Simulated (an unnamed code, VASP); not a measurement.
# Two plane-wave programs on KMgF3

```
K Mg F
1.0
     3.98024    0.00000    0.00000
     0.00000    3.98024    0.00000
     0.00000    0.00000    3.98024
K Mg F
1 1 3
Direct
  0.50000 0.50000 0.50000
  0.00000 0.00000 0.00000
  0.50000 0.00000 0.00000
  0.00000 0.50000 0.00000
  0.00000 0.00000 0.50000
```

Alike in both runs: task single point; functional PBE0; k mesh 4 × 4 × 4; no spin polarisation.

|  | VASP | unnamed code |
| --- | --- | --- |
| version | VASP 6.6.1 | unnamed code |
| potentials or method | VASP PAW PBE potentials, release 64 (K_sv, Mg, F) | plane waves, PAW |
| plane-wave cutoff (eV) | 520 | 420 |
| occupations | gaussian, width 0.01 eV | fixed |
| valence electrons in the cell | 32 | 40 |

The unnamed code gave:

```
gap on the k mesh at the Fermi level (eV) : 10.37
pressure (GPa)                            : 1.3
```

Task: What did VASP give for the same quantities?

Result: gap on the k mesh at the Fermi level (eV): 10.34; pressure (GPa): 1.1.

VASP's potentials hold 32 valence electrons a cell and the unnamed code's 40, so a difference there can come from the potentials and not from the codes. The unnamed code's warnings: stress exchange threshold loose, stress scf threshold loose.

How long it took:

|  | VASP | unnamed code |
| --- | --- | --- |
| wall time | not given | 55 s |
| run on | 1 core | 4 threads |
| processor | Intel Xeon 8259CL | AMD EPYC (Zen 3) |
| launch command | `mpirun -np 1 vasp_std > vasp.out` | `dft run input.yaml --threads 4 --pin off --max-ram 9216MiB --backend cpu --events-out ev --progress --plain --runs-dir out` |

Each time is that of a single run on a host shared with other jobs, which can slow it. A run may also have computed things that aren't shown. The unnamed code was a development build. These times show the scale of the cost.
